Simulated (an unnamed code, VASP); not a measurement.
# Two plane-wave programs on C

```
C
1.0
     2.46400    0.00000    0.00000
    -1.23200    2.13389    0.00000
     0.00000    0.00000    6.71100
C
4
Direct
  0.00000 0.00000 0.25000
  0.00000 0.00000 0.75000
  0.33333 0.66667 0.25000
  0.66667 0.33333 0.75000
```

Alike in both runs: task relaxation of cell and atoms; functional revPBE; k mesh 8 × 8 × 3; occupations fermi-dirac, width 0.05 eV; no spin polarisation.

|  | VASP | unnamed code |
| --- | --- | --- |
| version | VASP 6.6.1 | unnamed code |
| potentials or method | VASP PAW PBE potentials, release 64 (C_h), cutoff 1300 eV | plane waves (420 eV) with PAW, scalar-relativistic |
| valence electrons in the cell | 16 | 16 |

|  | VASP | unnamed code | unnamed code less VASP |
| --- | --- | --- | --- |
| relaxed volume (Å³/atom) | 11.60 | 13.52 | +1.918 |
| relaxed length of the cell vector where the two differ most in proportion (Å) | 8.757 | 10.197 | +1.4395 |

VASP's potentials were made for PBE, not for revPBE. One of these differences is far larger than is usual between the two programs; its cause wasn't traced.

Noted on VASP's run: the volume moved by over 15 %.
